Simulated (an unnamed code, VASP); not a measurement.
One calculation of Sc6Tl, two programs

```
CELL_PARAMETERS angstrom
7.14787 0.00000 0.00000
0.00000 7.14787 0.00000
0.00000 0.00000 7.14787
ATOMIC_POSITIONS crystal
Sc 0.20724 0.50000 0.50000
Sc 0.50000 0.79276 0.50000
Sc 0.50000 0.20724 0.50000
Sc 0.79276 0.50000 0.50000
Sc 0.50000 0.50000 0.20724
Sc 0.50000 0.50000 0.79276
Tl 0.00000 0.00000 0.00000
```

Change from the starting cell: species swapped into the DyB6 type (Pm-3m, No. 221).

Alike in both runs: functional PBE; k mesh 4 × 4 × 4; occupations gaussian, width 0.1 eV; no spin polarisation.

The unnamed code relaxed the structure, and its values are those at the end. VASP's run is a single point on that final structure, the one shown.

|  | VASP | unnamed code |
| --- | --- | --- |
| version | VASP 6.6.1 | unnamed code |
| potentials or method | VASP PAW PBE potentials, release 64 (Sc_sv, Tl_d) | scalar-relativistic, plane waves, PAW |
| plane-wave cutoff (eV) | 520 | 420 |
| valence electrons in the cell | 79 | 79 |

```tsv
	VASP	unnamed code	unnamed code less VASP
gap on the k mesh at the Fermi level (eV)	none	none	-
pressure (GPa)	0.3	0.3	+0.01
rms of the force components (eV/Å)	0.007	0.000	-0.0062
```

A gap of «none» marks a metal or a gap that the smearing closes.

Spin-orbit coupling is off throughout.

How long it took:

- unnamed code: 87 s of wall time on 1 thread of an Intel Xeon Platinum 8488C (Sapphire Rapids), started by `dft run input.yaml --threads 1 --pin off --max-ram 2048MiB --backend cpu --events-out ev --progress --plain --runs-dir out`.

Each time is that of a single run on a shared host, so it is rough. The unnamed code's time covers its whole relaxation, of 14 steps. The unnamed code was a development build.
